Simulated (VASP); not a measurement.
BAs, 2 atoms in the cell. The structure is trigonal, space group R3m (No. 160). The conventional cell has a = 3.315 Å, b = 3.315 Å, c = 8.322 Å, α = 90.00°, β = 90.00°, γ = 120.00°. B (site symmetry 3m) has 4 As at 2.04 to 2.07 Å within 2.7 Å. As (site symmetry 3m) has 4 B at 2.04 to 2.07 Å within 2.7 Å.  This cell differs from its parent crystal: epitaxial 111 strain -2.0%.

```yaml
Program: VASP 6.6.1
Task: single point
Functional: HSE06
Potentials_or_basis: VASP PAW PBE potentials, release 64 (B, As)
Cutoff: 520 eV
k_mesh: 6 × 6 × 6
Occupations: gaussian, width 0.01 eV
Spin: no spin polarisation
Dipole_correction: no
Grid_for_exact_exchange_PRECFOCK: Normal
Further_INCAR_settings: ALGO = Normal; EDIFF = 1e-07; NBANDS = 11
Share_of_exact_exchange: 0.25
Screening_parameter: 0.2079 1/Å
```

Potentials or basis: VASP PAW PBE potentials, release 64 (B, As).

Launch:

```console
$ cat potpaw_PBE.64/B/POTCAR potpaw_PBE.64/As/POTCAR > POTCAR
$ cp INCAR.step1 INCAR
$ mpirun -np 1 vasp_std > vasp.out
$ cp INCAR.step2 INCAR
$ mpirun -np 1 vasp_std > vasp.out
```

Hardware: 1 thread of Intel(R) Xeon(R) Platinum 8488C (Sapphire Rapids), with other jobs on the host.

**Question.** How long does it take, and how much memory?

**Answer.** Run time: 12 min on 1 thread of Intel(R) Xeon(R) Platinum 8488C (Sapphire Rapids), on a shared host, peak memory 0.27 GiB. Counts: k points 32.
